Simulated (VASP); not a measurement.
# TaTl3P2 (P-3m1) in VASP: single point with PBE

Aim: the single point of TaTl3P2 with PBE.

All numbers are computed with VASP 6.6.1; they aren't measurements. Logs are shortened: lines on timing, memory, paths and dates and some standing lists are left out, and cuts for length are marked.

## Step 1: The cell of the first run

It takes space group P-3m1 (No. 164, trigonal). The conventional cell has a = 3.508 Å, b = 3.508 Å, c = 14.402 Å, α = 90.00°, β = 90.00°, γ = 120.00°. Within 3.3 Å of Ta (site symmetry -3m) lie 6 P at 2.54 Å. Within 4.5 Å of Tl (site symmetry -3m) lie 8 Tl at 3.41 to 3.51 Å. Tl (site symmetry 3m) has 3 P at 3.04 Å and 7 Tl at 3.41 to 3.51 Å and 1 Ta at 3.79 Å within 4.0 Å. Within 3.3 Å of P (site symmetry 3m) lie 3 Ta at 2.54 Å and 3 Tl at 3.04 Å.

## Step 2: Single point, PBE (atoms taken out)

INCAR reads:

```
SYSTEM = TaTl3P2
PREC     = Accurate       ! precision mode
ENCUT    = 500            ! plane-wave cutoff, eV
EDIFF    = 1E-6           ! SCF threshold, eV
ISMEAR   = 0              ! smearing method
SIGMA    = 0.1            ! smearing width, eV
LREAL    = .False.        ! projectors in reciprocal space
LASPH    = .True.         ! aspherical terms in the spheres
NELM     = 120            ! most SCF steps
ALGO     = Normal         ! electronic algorithm
ISIF     = 2              ! what is computed and relaxed
LWAVE    = .False.        ! write WAVECAR
LCHARG   = .False.        ! write CHGCAR
GGA      = PE             ! functional
NBANDS   = 39             ! bands
GGA_COMPAT= .False.
```

KPOINTS reads:

```
Automatic mesh
0
Gamma
  6 6 2
  0 0 0
```

POSCAR reads:

```
TaTl3P2
1.0
    3.5082880076      0.0000000000      0.0000000000
   -1.7541440038      3.0382665384      0.0000000000
    0.0000000000      0.0000000000     14.4020102851
Ta Tl P
1 3 2
Direct
    0.0000000000      0.0000000000      0.5000000000
    0.0000000000      0.0000000000      0.0000000000
    0.0000000000      0.0000000000      0.2370145776
    0.0000000000      0.0000000000      0.7629854224
    0.3333333333      0.6666666667      0.6060411884
    0.6666666667      0.3333333333      0.3939588116
```

Potentials or basis: VASP PAW PBE potentials, release 64 (Ta_pv, Tl_d, P).

On the command line:

```sh
$ cat potpaw_PBE.64/Ta_pv/POTCAR potpaw_PBE.64/Tl_d/POTCAR potpaw_PBE.64/P/POTCAR > POTCAR
$ mpirun -np 1 vasp_std > vasp.out
```

OUTCAR:

```text
SYSTEM = TaTl3P2
   PREC = Accurate
   ENCUT = 500
   EDIFF = 1E-6
   ISMEAR = 0
   LREAL = .False.
   LASPH = .True.
   NELM = 120
   ISIF = 2
   GGA = PE

 ion  position               nearest neighbor table
   1  0.000  0.000  0.500-   5 2.54   6 2.54   6 2.54   5 2.54   6 2.54   5 2.54   3 3.79   4 3.79

   2  0.000  0.000  0.000-   3 3.41   4 3.41
   3  0.000  0.000  0.237-   6 3.04   6 3.04   6 3.04   2 3.41   1 3.79
   4  0.000  0.000  0.763-   5 3.04   5 3.04   5 3.04   2 3.41   1 3.79
   5  0.333  0.667  0.606-   1 2.54   1 2.54   1 2.54   4 3.04   4 3.04   4 3.04
   6  0.667  0.333  0.394-   1 2.54   1 2.54   1 2.54   3 3.04   3 3.04   3 3.04

  LATTYP: Found a hexagonal cell.
 ALAT       =     3.5082880076
 C/A-ratio  =     4.1051391031

  Lattice vectors:

 A1 = (   3.5082880076,   0.0000000000,   0.0000000000)
 A2 = (  -1.7541440038,   3.0382665384,   0.0000000000)
 A3 = (   0.0000000000,   0.0000000000,  14.4020102851)

Analysis of symmetry for initial positions (statically):
=====================================================================
 Subroutine PRICEL returns:
 Original cell was already a primitive cell.

 Routine SETGRP: Setting up the symmetry group for a
 hexagonal supercell.

 Subroutine GETGRP returns: Found 12 space group operations
 (whereof 12 operations were pure point group operations)
 out of a pool of 24 trial point group operations.

The static configuration has the point symmetry D_3d.

Analysis of symmetry for dynamics (positions and initial velocities):
=====================================================================
 Subroutine PRICEL returns:
 Original cell was already a primitive cell.

 Routine SETGRP: Setting up the symmetry group for a
 hexagonal supercell.

 Subroutine GETGRP returns: Found 12 space group operations
 (whereof 12 operations were pure point group operations)
 out of a pool of 24 trial point group operations.

The dynamic configuration has the point symmetry D_3d.

 Subroutine INISYM returns: Found 12 space group operations
 (whereof 12 operations are pure point group operations),
 and found     1 'primitive' translations

----------------------------------------------------------------------------------------

                                     Primitive cell

  volume of cell :     153.5127

  direct lattice vectors                    reciprocal lattice vectors
     3.508288008  0.000000000  0.000000000     0.285039312  0.164567524  0.000000000
    -1.754144004  3.038266538  0.000000000     0.000000000  0.329135047  0.000000000
     0.000000000  0.000000000 14.402010285     0.000000000  0.000000000  0.069434751

  length of vectors
     3.508288008  3.508288008 14.402010285     0.329135047  0.329135047  0.069434751

  position of ions in fractional coordinates (direct lattice)
     0.000000000  0.000000000  0.500000000
     0.000000000  0.000000000  0.000000000
     0.000000000  0.000000000  0.237014578
     0.000000000  0.000000000  0.762985422
     0.333333333  0.666666667  0.606041188
     0.666666667  0.333333333  0.393958812

  ion indices of the primitive-cell ions
   primitive index   ion index
                 1           1
                 2           2
                 3           3
                 4           4
                 5           5
                 6           6

----------------------------------------------------------------------------------------

 KPOINTS: Automatic mesh

Automatic generation of k-mesh.
 Grid dimensions read from file:
 generate k-points for:    6    6    2

 Generating k-lattice:

  Cartesian coordinates                     Fractional coordinates (reciprocal lattice)
     0.047506552  0.027427921  0.000000000     0.166666667  0.000000000  0.000000000
     0.000000000  0.054855841  0.000000000     0.000000000  0.166666667  0.000000000
     0.000000000  0.000000000  0.034717376     0.000000000  0.000000000  0.500000000

  Length of vectors
     0.054855841  0.054855841  0.034717376

  Shift w.r.t. Gamma in fractional coordinates (k-lattice)
     0.000000000  0.000000000  0.000000000

 Subroutine IBZKPT returns following result:
 ===========================================

 Found     14 irreducible k-points:

 Following reciprocal coordinates:
            Coordinates               Weight
  0.000000  0.000000  0.000000      1.000000
  0.166667  0.000000  0.000000      6.000000
  0.333333  0.000000  0.000000      6.000000
  0.500000  0.000000  0.000000      3.000000
  0.166667  0.166667  0.000000      6.000000
  0.333333  0.166667  0.000000     12.000000
  0.333333  0.333333  0.000000      2.000000
  0.000000  0.000000  0.500000      1.000000
  0.166667  0.000000  0.500000      6.000000
  0.333333  0.000000  0.500000      6.000000
  0.500000  0.000000  0.500000      3.000000
  0.166667  0.166667  0.500000      6.000000
  0.333333  0.166667  0.500000     12.000000
  0.333333  0.333333  0.500000      2.000000
   k-points           NKPTS =     14   k-points in BZ     NKDIM =     14   number of bands    NBANDS=     39
   number of dos      NEDOS =    301   number of ions     NIONS =      6
   total plane-waves  NPLWV =  84672
   dimension x,y,z NGX =    28 NGY =   28 NGZ =  108
   dimension x,y,z NGXF=    56 NGYF=   56 NGZF=  216
   ions per type =               1   3   2
   NGX,Y,Z   is equivalent  to a cutoff of  13.27, 13.27, 12.47 a.u.
   NGXF,Y,Z  is equivalent  to a cutoff of  26.54, 26.54, 24.93 a.u.
 SYSTEM =  TaTl3P2
   PREC   = accura    normal or accurate (medium, high low for compatibility)
   ISTART =      0    job   : 0-new  1-cont  2-samecut
   ICHARG =      2    charge: 1-file 2-atom 10-const
   ISPIN  =      1    spin polarized calculation?
   LNONCOLLINEAR =      F non collinear calculations
   LSORBIT =      F    spin-orbit coupling
   LASPH  =      T    aspherical Exc in radial PAW
   ENCUT  =  500.0 eV  36.75 Ry    6.06 a.u.   6.40  6.40 26.26*2*pi/ulx,y,z
   NELM   =    120;   NELMIN=  2; NELMDL= -5     # of ELM steps
   EDIFF  = 0.1E-05   stopping-criterion for ELM
   LREAL  =      F    real-space projection
   EDIFFG = 0.1E-04   stopping-criterion for IOM
   NSW    =      0    number of steps for IOM
   IBRION =     -1    ionic relax: 0-MD 1-quasi-New 2-CG
   NFREE  =      0    steps in history (QN), initial steepest desc. (CG)
   ISIF   =      2    stress and relaxation
   ISYM   =      2    0-nonsym 1-usesym 2-fastsym
   POTIM  = 0.5000    time-step for ionic-motion
   TEBEG  =    0.0;   TEEND  =   0.0 temperature during run
   PSTRESS=    0.0 pullay stress
   NELECT =      60.0000    total number of electrons
   NUPDOWN=      -1.0000    fix difference up-down
   EMIN   =  10.00;   EMAX   =-10.00  energy-range for DOS
   EFERMI =   0.00;   METHOD = LEGACY
   ISMEAR =     0;   SIGMA  =   0.10  broadening in eV -4-tet -1-fermi 0-gaus
   EFERMI_NEDOS =   21; number of points for ismear=-14 and -15
   IALGO  =     38    algorithm
   IMIX   =      4    mixing-type and parameters
     AMIX     =   0.40;   BMIX     =  1.00
     AMIX_MAG =   1.60;   BMIX_MAG =  1.00
  volume/ion in A,a.u.               =      25.59       172.66
  Fermi-wavevector in a.u.,A,eV,Ry     =   1.196953  2.261914 19.493026  1.432697
  Thomas-Fermi vector in A             =   2.332880
   LORBIT       =      0    0 simple, 1 ext, 2 COOP (PROOUT), +10 PAW based schemes
   GGA     = PE    functional components
   LHFCALC =     F    Hartree Fock is set to
   AEXX    =    0.0000 exact exchange contribution
   IVDW    =     0    specifies the selected vdW correction
   LEPSILON=     F    determine dielectric tensor
   LRPA    =     F    only Hartree local field effects (RPA)
 non-spin polarized calculation
 Gauss-broadening in eV      SIGMA  =   0.10
  energy-cutoff  :      500.00
  volume of cell :      153.51
 maximum number of plane-waves:      3925
 NGX is ok and might be reduce to    28

 number of electron      60.0000011 magnetization

 Free energy of the ion-electron system (eV)
  ---------------------------------------------------
  ext. energy  EPLUGINS =         0.00000000
  ---------------------------------------------------
  free energy    TOTEN  =       -30.34843871 eV

  energy without entropy =      -30.34356498  energy(sigma->0) =      -30.34600185

 E-fermi :   5.6102     XC(G=0):  -9.9568

 val. band max:        5.4662089365   @ k =   0.3333   0.3333   0.0000
 cond. band min:       5.7020590989   @ k =   0.3333   0.1667   0.5000
 fundamental gap:      0.2358501624
 Fermi energy:         5.6101578191

 k-point     1 :       0.0000    0.0000    0.0000
  band No.  band energies     occupation
      1     -29.1138      2.00000
      2     -29.0941      2.00000
      3     -29.0941      2.00000
      4      -6.6495      2.00000
      5      -6.2007      2.00000
      6      -6.0270      2.00000
[... 31 lines left out ...]
     38      11.8857      0.00000
     39      13.1478      0.00000

 k-point     2 :       0.1667    0.0000    0.0000
  band No.  band energies     occupation
      1     -29.1377      2.00000
      2     -29.1063      2.00000
      3     -29.1045      2.00000
      4      -6.3438      2.00000
      5      -6.1295      2.00000
      6      -5.9962      2.00000
[... 31 lines left out ...]
     38      11.0265      0.00000
     39      11.9639      0.00000

 k-point     3 :       0.3333    0.0000    0.0000
  band No.  band energies     occupation
      1     -29.2237      2.00000
      2     -29.1251      2.00000
      3     -29.0915      2.00000
      4      -6.1682      2.00000
      5      -6.1288      2.00000
      6      -6.1057      2.00000
[... 412 lines left out ...]
 k-point    13 :       0.3333    0.1667    0.5000
  band No.  band energies     occupation
      1     -29.2442      2.00000
      2     -29.1578      2.00000
      3     -29.0841      2.00000
      4      -6.1014      2.00000
      5      -6.0793      2.00000
      6      -6.0743      2.00000
[... 31 lines left out ...]
     38       8.9989      0.00000
     39       9.2715      0.00000

 k-point    14 :       0.3333    0.3333    0.5000
  band No.  band energies     occupation
      1     -29.2143      2.00000
      2     -29.2143      2.00000
      3     -29.0804      2.00000
      4      -6.0252      2.00000
      5      -6.0252      2.00000
      6      -5.9889      2.00000
[... 31 lines left out ...]
     38       8.8918      0.00000
     39       8.8918      0.00000

------------------------ aborting loop because EDIFF is reached ----------------------------------------

  FORCE on cell =-STRESS in cart. coord.  units (eV):
  Direction    XX          YY          ZZ          XY          YZ          ZX
  --------------------------------------------------------------------------------------
  -------------------------------------------------------------------------------------
  Total        0.4815523      0.4815523     -1.1403378      0.0000000      0.0000000      0.0000000
  in kB        5.0258535      5.0258535    -11.9014499      0.0000000      0.0000000      0.0000000
  external PRESSURE =      -0.6165810 kB  Pullay stress =       0.0000000 kB

 VOLUME and BASIS-vectors are now :
 -----------------------------------------------------------------------------
  energy-cutoff  :      500.00
  volume of cell :      153.51
      direct lattice vectors                 reciprocal lattice vectors
     3.508288008  0.000000000  0.000000000     0.285039312  0.164567524  0.000000000
    -1.754144004  3.038266538  0.000000000     0.000000000  0.329135047  0.000000000
     0.000000000  0.000000000 14.402010285     0.000000000  0.000000000  0.069434751

 POSITION                                       TOTAL-FORCE (eV/Angst)
 -----------------------------------------------------------------------------------
      0.00000      0.00000      7.20101         0.000000      0.000000      0.000000
      0.00000      0.00000      0.00000         0.000000      0.000000      0.000000
      0.00000      0.00000      3.41349         0.000000     -0.000000      0.008058
      0.00000      0.00000     10.98852        -0.000000      0.000000     -0.008058
     -0.00000      2.02551      8.72821        -0.000000      0.000000      0.020372
      1.75414      1.01276      5.67380         0.000000      0.000000     -0.020372
 -----------------------------------------------------------------------------------
    total drift:                               -0.000000      0.000000      0.000000

  FREE ENERGIE OF THE ION-ELECTRON SYSTEM (eV)
  ---------------------------------------------------
  free  energy   TOTEN  =       -30.3484387137 eV

  energy  without entropy=      -30.3435649841  energy(sigma->0) =      -30.34600185
```

Wall time 1.7 min (1 thread of Intel Xeon 8481C, shared host); peak memory 0.31 GiB.

What came out:

| Item | Value |
| --- | --- |
| Free energy | -30.3484 eV |
| Pressure | -0.1 GPa |
| Largest force | 0.020 eV/Å |
| Band gap on the k mesh | zero (bands 30 and 31 overlap by 1.18 eV) |

Forces on the atoms (eV/Å):
```
Ta   0.000  0.000  0.000
Tl   0.000  0.000  0.000
Tl   0.000  0.000  0.008
Tl   0.000  0.000 -0.008
P    0.000  0.000  0.020
P    0.000  0.000 -0.020
```

Caveat: the cell differs from its parent crystal (atoms taken out); spin-orbit coupling is left out, which moves the levels of the heavy elements.

The gap in the log of VASP goes by the Fermi energy; the results here count the filled bands.